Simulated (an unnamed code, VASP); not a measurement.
**Zr3S2 in VASP and in the unnamed code**

The input INCAR:

```
SYSTEM = Zr3S2
PREC = Accurate
ENCUT = 520
EDIFF = 1E-6
ISMEAR = 0
SIGMA = 0.15
LREAL = .False.
LASPH = .True.
NELM = 60
ALGO = Normal
ISIF = 2
LWAVE = .False.
LCHARG = .False.
GGA = PS
NBANDS = 32
```

Contents of KPOINTS:

```
Automatic mesh
0
Gamma
  12 12 12
  0 0 0
```

POSCAR

```
Zr3S2
1.0
    2.7213442956      1.5711688616      3.5205651416
   -2.7213442956      1.5711688616      3.5205651416
    0.0000000000     -3.1423377232      3.5205651416
Zr S
3 2
Direct
    0.1618381745      0.8381618255      0.5000000000
    0.5000000000      0.1618381745      0.8381618255
    0.8381618255      0.5000000000      0.1618381745
    0.3349612447      0.3349612447      0.3349612447
    0.6650387553      0.6650387553      0.6650387553
```

Input for the unnamed code:

```yaml
crystal:
  lattice:
    - [2.7213442956, 1.5711688616, 3.5205651416]
    - [-2.7213442956, 1.5711688616, 3.5205651416]
    - [0.0, -3.1423377232, 3.5205651416]
  atoms:
    - { symbol: Zr, position: [0.1618381745, 0.8381618255, 0.5] }
    - { symbol: Zr, position: [0.5, 0.1618381745, 0.8381618255] }
    - { symbol: Zr, position: [0.8381618255, 0.5, 0.1618381745] }
    - { symbol: S, position: [0.3349612447, 0.3349612447, 0.3349612447] }
    - { symbol: S, position: [0.6650387553, 0.6650387553, 0.6650387553] }
basis:
  ecutwfc: 420
kpoints:
  mp_grid: { grid: [12, 12, 12] }
hamiltonian:
  xc: pbesol
scf:
  occupations: { method: gaussian, width: 0.15 }
output:
  forces: true
  stress: true
  eigenvalues: true
```

Change from the starting cell: strain -0.050 along x and y, +0.025 along z, atoms carried along.

Alike in both runs: task single point; functional PBEsol; k mesh 12 × 12 × 12; occupations gaussian, width 0.15 eV; no spin polarisation.

|  | VASP | unnamed code |
| --- | --- | --- |
| version | VASP 6.6.1 | unnamed code |
| potentials or method | VASP PAW PBE potentials, release 64 (Zr_sv, S) | scalar-relativistic, plane waves, PAW |
| plane-wave cutoff (eV) | 520 | 420 |
| valence electrons in the cell | 48 | 48 |

```tsv
	VASP	unnamed code	unnamed code less VASP
gap on the k mesh at the Fermi level (eV)	none	none	-
pressure (GPa)	11.5	11.3	-0.19
traceless stress, the component that is largest in VASP (GPa)	-5.70	-5.80	-0.098
rms of the force components (eV/Å)	0.151	0.147	-0.0033
```

VASP's potentials were made for PBE, not for PBEsol. Atom by atom the forces differ by 0.003 eV/Å (rms over components). A gap of «none» marks a metal or a gap that the smearing closes. With one functional, cell and mesh, what is left measures potentials, basis and numerics.

Run times:

|  | VASP | unnamed code |
| --- | --- | --- |
| wall time | not given | 10 s |
| run on | 1 core | 2 threads |
| processor | AMD EPYC 9R45 (Zen 5) | Intel Xeon 6975P-C (Granite Rapids) |
| launch command | `mpirun -np 1 vasp_std > vasp.out` | `dft run input.yaml --threads 2 --pin off --max-ram 5120MiB --backend cpu --events-out ev --progress --plain --runs-dir out` |

Each time is that of a single run on a shared host, so it is rough. A run may also have computed things that aren't shown. The unnamed code was a development build.
